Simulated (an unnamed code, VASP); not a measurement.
# Cd4Te in VASP and in the unnamed code

INCAR

```
ALGO = Normal
EDIFF = 1E-7
EDIFFG = -0.04
ENCUT = 600
GGA = PE
IBRION = 2
ISIF = 3
ISMEAR = 0
LASPH = True
LCHARG = False
LREAL = False
LWAVE = False
NELM = 60
NSW = 90
PREC = Accurate
SIGMA = 0.1
```

File KPOINTS:

```
k-points
0
Gamma
  4 4 4
```

POSCAR

```
Cd4Te
1.0
   -3.1721041600      3.1721041600      3.1721041600
    3.1721041600     -3.1721041600      3.1721041600
    3.1721041600      3.1721041600     -3.1721041600
Cd Te
4 1
Direct
    0.0000000000      0.0000000000      0.5000000000
    0.0000000000      0.5000000000      0.0000000000
    0.5000000000      0.0000000000      0.0000000000
    0.5000000000      0.5000000000      0.5000000000
    0.0000000000      0.0000000000      0.0000000000
```

Input for the unnamed code:

```yaml
crystal:
  lattice:
    - [-3.17210416, 3.17210416, 3.17210416]
    - [3.17210416, -3.17210416, 3.17210416]
    - [3.17210416, 3.17210416, -3.17210416]
  atoms:
    - { symbol: Cd, position: [0.0, 0.0, 0.5] }
    - { symbol: Cd, position: [0.0, 0.5, 0.0] }
    - { symbol: Cd, position: [0.5, 0.0, 0.0] }
    - { symbol: Cd, position: [0.5, 0.5, 0.5] }
    - { symbol: Te, position: [0.0, 0.0, 0.0] }
basis:
  ecutwfc: 420
kpoints:
  mp_grid: { grid: [4, 4, 4] }
hamiltonian:
  xc: pbe
scf:
  occupations: { method: gaussian, width: 0.1 }
  lower_state_search: "off"
output:
  forces: true
  stress: true
  eigenvalues: true
relax:
  adjacent_minimum: "off"
  f_tol: 0.04
  max_steps: 70
  cell: { stress_tol: 0.4 }
```

Change from the starting cell: species swapped into the MnGa4 type (Im-3m, No. 229).

Alike in both runs: task relaxation of cell and atoms; functional PBE; k mesh 4 × 4 × 4; occupations gaussian, width 0.1 eV; no spin polarisation.

```csv
,VASP,unnamed code
version,VASP 6.6.1,unnamed code
potentials or method,"VASP PAW PBE potentials, release 64 (Cd, Te), cutoff 600 eV","scalar-relativistic, plane waves, PAW"
valence electrons in the cell,54,96
```

```csv
,VASP,unnamed code,unnamed code less VASP
"gap on the k mesh at the Fermi level, each at its own relaxed structure (eV)",none,none,-
relaxed volume (Å³/atom),34.13,33.35,-0.779
relaxed cell length with the largest relative difference (Å),6.052,6.006,-0.0464
```

A gap of «none» marks a metal or a gap that the smearing closes. VASP's potentials hold 54 valence electrons a cell and the unnamed code's 96, so a difference there can come from the potentials and not from the codes.

Spin-orbit coupling is off throughout. Noted on VASP's run: the volume moved by over 15 %.

How long it took:

- unnamed code: 19 s of wall time on 1 thread of an Intel Xeon at 2.7 GHz, started by `dft run input.yaml --threads 1 --pin off --max-ram 2560MiB --backend cpu --events-out ev --progress --plain --runs-dir out`.

Each time is that of a single run on a shared host, so it is rough. The unnamed code's time covers its whole relaxation, of 5 steps. The unnamed code was a development build. These times show the scale of the cost.
